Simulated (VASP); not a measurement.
# ScPd (Pm-3m) in VASP: notebook

ScPd is run at these levels: LDA; tasks: vibrations by perturbation theory, elastic constants.

All numbers are computed with VASP 6.6.1; they aren't measurements. Logs are shortened: lines on timing, memory, paths and dates and some standing lists are left out, and cuts for length are marked.

### Step 1. The cell of the first run

The structure is cubic, space group Pm-3m (No. 221). Conventional cell: a = 3.231 Å, b = 3.231 Å, c = 3.231 Å, α = 90.00°, β = 90.00°, γ = 90.00°. Sc (site symmetry m-3m) has 8 Pd at 2.80 Å and 6 Sc at 3.23 Å within 3.7 Å. Pd (site symmetry m-3m) has 8 Sc at 2.80 Å and 6 Pd at 3.23 Å within 3.7 Å.

### Step 2. Vibrations by perturbation theory, LDA

The input, INCAR:

```
SYSTEM = ScPd
PREC = Accurate ; ENCUT = 520
EDIFF = 1E-8 ; ISMEAR = -1
SIGMA = 0.15 ; LREAL = .False.
LASPH = .True. ; NELM = 60
ALGO = Normal ; ISIF = 2
LWAVE = .False. ; LCHARG = .False.
GGA = CA ; IBRION = 8
NSW = 1
```

The input, KPOINTS:

```
Automatic mesh
0
Gamma
  12 12 12
  0 0 0
```

The input, POSCAR:

```
ScPd
1.0
    3.2308820288      0.0000000000      0.0000000000
    0.0000000000      3.2308820288      0.0000000000
    0.0000000000      0.0000000000      3.2308820288
Sc Pd
1 1
Direct
    0.5000000000      0.5000000000      0.5000000000
    0.0000000000      0.0000000000      0.0000000000
```

Potentials or basis: VASP PAW LDA potentials, release 64 (Sc_sv, Pd).

On the command line:

```bash
$ cat potpaw_LDA.64/Sc_sv/POTCAR potpaw_LDA.64/Pd/POTCAR > POTCAR
$ mpirun -np 1 vasp_std > vasp.out
```

OUTCAR:

```text
SYSTEM = ScPd
   PREC = Accurate
   ENCUT = 520
   EDIFF = 1E-8
   ISMEAR = -1
   LREAL = .False.
   LASPH = .True.
   NELM = 60
   ISIF = 2
   GGA = CA
   IBRION = 8
   NSW = 1

 ion  position               nearest neighbor table
   1  0.500  0.500  0.500-   2 2.80   2 2.80   2 2.80   2 2.80   2 2.80   2 2.80   2 2.80   2 2.80

   2  0.000  0.000  0.000-   1 2.80   1 2.80   1 2.80   1 2.80   1 2.80   1 2.80   1 2.80   1 2.80

  LATTYP: Found a simple cubic cell.
 ALAT       =     3.2308820288

  Lattice vectors:

 A1 = (   3.2308820288,   0.0000000000,   0.0000000000)
 A2 = (   0.0000000000,   3.2308820288,   0.0000000000)
 A3 = (   0.0000000000,   0.0000000000,   3.2308820288)

Analysis of symmetry for initial positions (statically):
=====================================================================
 Subroutine PRICEL returns:
 Original cell was already a primitive cell.

 Routine SETGRP: Setting up the symmetry group for a
 simple cubic supercell.

 Subroutine GETGRP returns: Found 48 space group operations
 (whereof 48 operations were pure point group operations)
 out of a pool of 48 trial point group operations.

The static configuration has the point symmetry O_h .

Analysis of symmetry for dynamics (positions and initial velocities):
=====================================================================
 Subroutine PRICEL returns:
 Original cell was already a primitive cell.

 Routine SETGRP: Setting up the symmetry group for a
 simple cubic supercell.

 Subroutine GETGRP returns: Found 48 space group operations
 (whereof 48 operations were pure point group operations)
 out of a pool of 48 trial point group operations.

The dynamic configuration has the point symmetry O_h .

 Subroutine INISYM returns: Found 48 space group operations
 (whereof 48 operations are pure point group operations),
 and found     1 'primitive' translations

----------------------------------------------------------------------------------------

                                     Primitive cell

  volume of cell :      33.7259

  direct lattice vectors                    reciprocal lattice vectors
     3.230882029  0.000000000  0.000000000     0.309513003  0.000000000  0.000000000
     0.000000000  3.230882029  0.000000000     0.000000000  0.309513003  0.000000000
     0.000000000  0.000000000  3.230882029     0.000000000  0.000000000  0.309513003

  length of vectors
     3.230882029  3.230882029  3.230882029     0.309513003  0.309513003  0.309513003

  position of ions in fractional coordinates (direct lattice)
     0.500000000  0.500000000  0.500000000
     0.000000000  0.000000000  0.000000000

  ion indices of the primitive-cell ions
   primitive index   ion index
                 1           1
                 2           2

----------------------------------------------------------------------------------------

 KPOINTS: Automatic mesh

Automatic generation of k-mesh.
 Grid dimensions read from file:
 generate k-points for:   12   12   12

 Generating k-lattice:

  Cartesian coordinates                     Fractional coordinates (reciprocal lattice)
     0.025792750  0.000000000  0.000000000     0.083333333  0.000000000  0.000000000
     0.000000000  0.025792750  0.000000000     0.000000000  0.083333333  0.000000000
     0.000000000  0.000000000  0.025792750     0.000000000  0.000000000  0.083333333

  Length of vectors
     0.025792750  0.025792750  0.025792750

  Shift w.r.t. Gamma in fractional coordinates (k-lattice)
     0.000000000  0.000000000  0.000000000

 Subroutine IBZKPT returns following result:
 ===========================================

 Found     84 irreducible k-points:

 Following reciprocal coordinates:
            Coordinates               Weight
  0.000000  0.000000  0.000000      1.000000
  0.083333  0.000000  0.000000      6.000000
[... 82 lines left out ...]
 Free energy of the ion-electron system (eV)
  ---------------------------------------------------
  ext. energy  EPLUGINS =         0.00000000
  ---------------------------------------------------
  free energy    TOTEN  =       -15.09226461 eV

  energy without entropy =      -14.98490595  energy(sigma->0) =      -15.03858528

 E-fermi :   7.7627     XC(G=0): -12.2723

 val. band max:        7.7575790387   @ k =   0.5000   0.5000   0.1667
 cond. band min:       7.7897865768   @ k =   0.4167   0.0000   0.0000
 fundamental gap:      0.0322075380
 Fermi energy:         7.7626517212

 k-point     1 :       0.0000    0.0000    0.0000
  band No.  band energies     occupation
      1     -41.3336      2.00000
      2     -20.1989      2.00000
      3     -20.1989      2.00000
      4     -20.1989      2.00000
      5       0.7849      2.00000
      6       2.7500      2.00000
      7       2.7500      2.00000
      8       4.7390      2.00000
      9       4.7390      2.00000
     10       4.7390      2.00000
     11       8.9582      0.00069
     12       8.9582      0.00069
     13      11.2067      0.00000
     14      11.2067      0.00000
[... 377 lines left out ...]
      1     -41.2909      2.00000
      2     -20.4188      2.00000
      3     -20.3661      2.00000
      4     -20.1642      2.00000
      5       2.8815      2.00000
      6       3.0507      2.00000
      7       4.0337      2.00000
      8       4.1920      2.00000
      9       4.8758      2.00000
     10       6.1354      1.99996
     11       7.9244      0.50758
     12       8.9564      0.00070
     13       9.2476      0.00010
     14      10.4779      0.00000

 [... further k-points ...]

------------------------ aborting loop because EDIFF is reached ----------------------------------------

  FORCE on cell =-STRESS in cart. coord.  units (eV):
  Direction    XX          YY          ZZ          XY          YZ          ZX
  --------------------------------------------------------------------------------------
  -------------------------------------------------------------------------------------
  Total        0.1077398      0.1077398      0.1077398      0.0000000     -0.0000000      0.0000000
  in kB        5.1182725      5.1182725      5.1182725      0.0000000     -0.0000000      0.0000000
  external PRESSURE =       5.1182725 kB  Pullay stress =       0.0000000 kB

 VOLUME and BASIS-vectors are now :
 -----------------------------------------------------------------------------
  energy-cutoff  :      520.00
  volume of cell :       33.73
      direct lattice vectors                 reciprocal lattice vectors
     3.230882029  0.000000000  0.000000000     0.309513003  0.000000000  0.000000000
     0.000000000  3.230882029  0.000000000     0.000000000  0.309513003  0.000000000
     0.000000000  0.000000000  3.230882029     0.000000000  0.000000000  0.309513003

 POSITION                                       TOTAL-FORCE (eV/Angst)
 -----------------------------------------------------------------------------------
      1.61544      1.61544      1.61544         0.000000      0.000000      0.000000
      0.00000      0.00000      0.00000         0.000000      0.000000      0.000000
 -----------------------------------------------------------------------------------
    total drift:                                0.000000      0.000000     -0.000000

  FREE ENERGIE OF THE ION-ELECTRON SYSTEM (eV)
  ---------------------------------------------------
  free  energy   TOTEN  =       -15.0922646077 eV

  energy  without entropy=      -14.9849059520  energy(sigma->0) =      -15.03858528

[... ionic steps 2 to 3 ...]

--------------------------------------- Ionic step        4  -------------------------------------------

------------------------ aborting loop because EDIFF is reached ----------------------------------------

[... ionic steps 5 to 6 ...]

--------------------------------------- Ionic step        7  -------------------------------------------

 Free energy of the ion-electron system (eV)
  ---------------------------------------------------
  ---------------------------------------------------
  free energy    TOTEN  =        -0.25448278 eV

  energy without entropy =       -0.25448272

------------------------ aborting loop because EDIFF is reached ----------------------------------------

 INTERNAL STRAIN TENSOR  FOR ION    2  DIRECTION 1   (eV/Angst):
 -----------------------------------------------------------------------------
     0.03157 -0.00000  0.00000
    -0.00000 -0.00786 -0.00000
     0.00000 -0.00000 -0.00786

 INTERNAL STRAIN TENSOR FOR ION    2 for displacements in x,y,z  (eV/Angst):
          X           Y           Z          XY          YZ          ZX
  --------------------------------------------------------------------------------
  x     0.00000     0.00000     0.00000     0.00000     0.00000     0.00000
  y     0.00000     0.00000     0.00000     0.00000     0.00000     0.00000
  z     0.00000     0.00000     0.00000     0.00000     0.00000     0.00000

 SECOND DERIVATIVES (NOT SYMMETRIZED)
 ------------------------------------
               1X          1Y          1Z          2X          2Y          2Z
  1X    -3.582328   -0.000000    0.000000    3.582328    0.000000   -0.000000
  1Y    -0.000000   -3.582328    0.000000    0.000000    3.582328   -0.000000
  1Z     0.000000   -0.000000   -3.582328    0.000000    0.000000    3.582328
  2X     3.586995    0.000000   -0.000000   -3.586995   -0.000000    0.000000
  2Y     0.000000    3.586995   -0.000000   -0.000000   -3.586995    0.000000
  2Z    -0.000000   -0.000000    3.586995    0.000000    0.000000   -3.586995

 Eigenvectors and eigenvalues of the dynamical matrix
 ----------------------------------------------------

   1 f  =    5.264298 THz    33.076561 2PiTHz  175.598085 cm-1    21.771378 meV
             X         Y         Z           dx          dy          dz
      1.615441  1.615441  1.615441    -0.796462   -0.261521   -0.000000
      0.000000  0.000000  0.000000     0.518001    0.170087   -0.000000
[... 21 lines left out ...]
   6 f/i=    0.001566 THz     0.009840 2PiTHz    0.052238 cm-1     0.006477 meV
             X         Y         Z           dx          dy          dz
      1.615441  1.615441  1.615441     0.534700   -0.000000   -0.106537
      0.000000  0.000000  0.000000     0.822139   -0.000000   -0.163809

--------------------------------------------------------------------------------------------------------

 ELASTIC MODULI CONTR FROM IONIC RELAXATION (kBar)
 Direction    XX          YY          ZZ          XY          YZ          ZX
 --------------------------------------------------------------------------------
 XX           0.0000      0.0000      0.0000      0.0000      0.0000      0.0000
 YY           0.0000      0.0000      0.0000      0.0000      0.0000      0.0000
 ZZ           0.0000      0.0000      0.0000      0.0000      0.0000      0.0000
 XY           0.0000      0.0000      0.0000      0.0000      0.0000      0.0000
 YZ           0.0000      0.0000      0.0000      0.0000      0.0000      0.0000
 ZX           0.0000      0.0000      0.0000      0.0000      0.0000      0.0000
 --------------------------------------------------------------------------------
```

Wall time 5.5 min (1 thread of Intel Xeon Platinum 8259CL at 2.50GHz (Skylake/Cascade Lake), shared host); peak memory 0.35 GiB.

What came out:

| Quantity | Value |
| --- | --- |
| Highest phonon frequency at Γ | 176 cm⁻¹ |

Phonon frequencies in cm⁻¹ (negative: imaginary):
```
              q point        frequencies
(0.000, 0.000, 0.000)  0 0 0 176 176 176
```

### Step 3. Elastic constants, LDA

The input, INCAR:

```
SYSTEM = ScPd
PREC = Accurate
ENCUT = 600
EDIFF = 1E-8
ISMEAR = -1
SIGMA = 0.15
LREAL = .False.
LASPH = .True.
NELM = 80
ALGO = Fast
ISIF = 3
LWAVE = .False.
LCHARG = .True.
GGA = CA
IBRION = 6
NFREE = 2
POTIM = 0.015
NSW = 1
```

KPOINTS is that of step 2.

POSCAR is that of step 2.

Potentials or basis: VASP PAW LDA potentials, release 64 (Sc_sv, Pd).

On the command line:

```bash
$ cat potpaw_LDA.64/Sc_sv/POTCAR potpaw_LDA.64/Pd/POTCAR > POTCAR
$ mpirun -np 1 vasp_std > vasp.out
```

OUTCAR:

```text
SYSTEM = ScPd
   PREC = Accurate
   ENCUT = 600
   EDIFF = 1E-8
   ISMEAR = -1
   LREAL = .False.
   LASPH = .True.
   NELM = 80
   ISIF = 3
   GGA = CA
   IBRION = 6
   NFREE = 2
   POTIM = 0.015
   NSW = 1

 ion  position               nearest neighbor table
   1  0.500  0.500  0.500-   2 2.80   2 2.80   2 2.80   2 2.80   2 2.80   2 2.80   2 2.80   2 2.80

   2  0.000  0.000  0.000-   1 2.80   1 2.80   1 2.80   1 2.80   1 2.80   1 2.80   1 2.80   1 2.80

[... 858 lines left out ...]
      1.615441  1.615441  1.615441     0.838921   -0.000000    0.000000
      0.000000  0.000000  0.000000    -0.544253   -0.000000    0.000000
[... 21 lines left out ...]
   6 f/i=    0.004445 THz     0.027928 2PiTHz    0.148267 cm-1     0.018383 meV
             X         Y         Z           dx          dy          dz
      1.615441  1.615441  1.615441     0.164649   -0.422130    0.301509
      0.000000  0.000000  0.000000     0.253793   -0.650679    0.464752

--------------------------------------------------------------------------------------------------------

 ELASTIC MODULI CONTR FROM IONIC RELAXATION (kBar)
 Direction    XX          YY          ZZ          XY          YZ          ZX
 --------------------------------------------------------------------------------
 XX           0.0000      0.0000      0.0000      0.0000      0.0000      0.0000
 YY           0.0000      0.0000      0.0000      0.0000      0.0000      0.0000
 ZZ           0.0000      0.0000      0.0000      0.0000      0.0000      0.0000
 XY           0.0000      0.0000      0.0000      0.0000      0.0000      0.0000
 YZ           0.0000      0.0000      0.0000      0.0000      0.0000      0.0000
 ZX           0.0000      0.0000      0.0000      0.0000      0.0000      0.0000
 --------------------------------------------------------------------------------

 TOTAL ELASTIC MODULI (kBar)
 Direction    XX          YY          ZZ          XY          YZ          ZX
 --------------------------------------------------------------------------------
 XX        1693.1551   1190.9047   1190.9047     -0.0000      0.0000      0.0000
 YY        1190.9047   1693.1551   1190.9047      0.0000     -0.0000     -0.0000
 ZZ        1190.9047   1190.9047   1693.1551      0.0000      0.0000      0.0000
 XY          -0.0000      0.0000      0.0000    507.1477      0.0000      0.0000
 YZ           0.0000     -0.0000      0.0000      0.0000    507.1477      0.0000
 ZX           0.0000     -0.0000      0.0000      0.0000      0.0000    507.1477
 --------------------------------------------------------------------------------
```

stdout:

```text
POSCAR found type information on POSCAR ScPd
 POSCAR found :  2 types and       2 ions
 scaLAPACK will be used
 LDA part: xc-table for (Slater(with rela. corr.)+CA(PZ))
 , standard interpolation
 POSCAR, INCAR and KPOINTS ok, starting setup
 FFT: planning ... GRIDC
 FFT: planning ... GRID_SOFT
 FFT: planning ... GRID
 WAVECAR not read
 entering main loop
 Found     2 degrees of freedom:
 Adding 6 more for cell shape distortion
 Finite differences POTIM= 0.01500 DOF=   8
 bond charge predicted
 Finite differences progress:
 bond charge predicted
 Finite differences progress:
 bond charge predicted
 Finite differences progress:
 bond charge predicted
 Finite differences progress:
 bond charge predicted
 Finite differences progress:
 bond charge predicted
 Finite differences progress:
 bond charge predicted
 Finite differences progress:
 bond charge predicted
 Finite differences progress:
 bond charge predicted
 Finite differences progress:
 bond charge predicted
 Finite differences progress:
 bond charge predicted
 Finite differences progress:
 bond charge predicted
 Finite differences progress:
 bond charge predicted
 Finite differences progress:
 bond charge predicted
 Finite differences progress:
 bond charge predicted
 Finite differences progress:
 bond charge predicted
 Finite differences progress:
```

Wall time 70 min (1 thread of Intel Xeon Platinum 8259CL at 2.50GHz (Skylake/Cascade Lake), shared host); peak memory 0.62 GiB.

Results:

```yaml
Elastic_constants_C11_C12_C44: 169, 119, 51 GPa
Voigt_bulk_modulus: 136 GPa
Highest_phonon_frequency_at_Γ: 176 cm⁻¹
```

Phonon frequencies in cm⁻¹ (negative: imaginary):
```tsv
q point	frequencies
(0.000, 0.000, 0.000)	0 0 0 176 176 176
```

Elastic tensor in Voigt notation (GPa, in the Cartesian axes of the cell as first typed):
```
169 119 119   0   0   0
119 169 119   0   0   0
119 119 169   0   0   0
  0   0   0  51   0   0
  0   0   0   0  51   0
  0   0   0   0   0  51
```

Clamped-ion elastic tensor (GPa):
```
169 119 119   0   0   0
119 169 119   0   0   0
119 119 169   0   0   0
  0   0   0  51   0   0
  0   0   0   0  51   0
  0   0   0   0   0  51
```
